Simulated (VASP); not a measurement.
Here is a VASP 6.6.1 calculation.

Contents of INCAR:

```
SYSTEM = IrPt3
  PREC = Accurate
  ENCUT = 500
  EDIFF = 1E-7
  ISMEAR = 0
  SIGMA = 0.1
  LREAL = .FALSE.
  LASPH = .TRUE.
  NELM = 120
  ALGO = Normal
  ISIF = 3
  LWAVE = .FALSE.
  LCHARG = .FALSE.
  GGA = CA
  IBRION = 2
  NSW = 60
  EDIFFG = -0.03
  GGA_COMPAT = .FALSE.
  NELMIN = 4
```

Contents of KPOINTS:

```
regular mesh
0
G
  5 5 5
  0 0 0
```

POSCAR

```
IrPt3
1.0
    4.7679306907      0.0000000000      0.0000000000
    0.0000000000      4.7679306907      0.0000000000
    0.0000000000      0.0000000000      4.7679306907
Ir Pt
1 3
Direct
    0.0000000000      0.0000000000      0.0000000000
    0.5000000000      0.0000000000      0.0000000000
    0.0000000000      0.0000000000      0.5000000000
    0.0000000000      0.5000000000      0.0000000000
```

Potentials or basis: VASP PAW LDA potentials, release 64 (Ir, Pt).

Launch:

```bash
$ cat potpaw_LDA.64/Ir/POTCAR potpaw_LDA.64/Pt/POTCAR > POTCAR
$ mpirun -np 1 vasp_std > vasp.out
```

(1) Predict the band gap on the k mesh.

## Answers

(1) zero (an odd number of electrons rules out a gap without spin polarisation).

Caveat: the relaxation stopped at its first step, so nothing moved; the highest band is partly filled, so the run has too few bands; spin-orbit coupling is left out, which moves the levels of the heavy elements.

Timing: the LDA cell relaxation behind this (4 atoms in its input) took 25 s of wall time on one MPI rank of Intel Xeon (Emerald Rapids). The host was shared, so the time is rough.
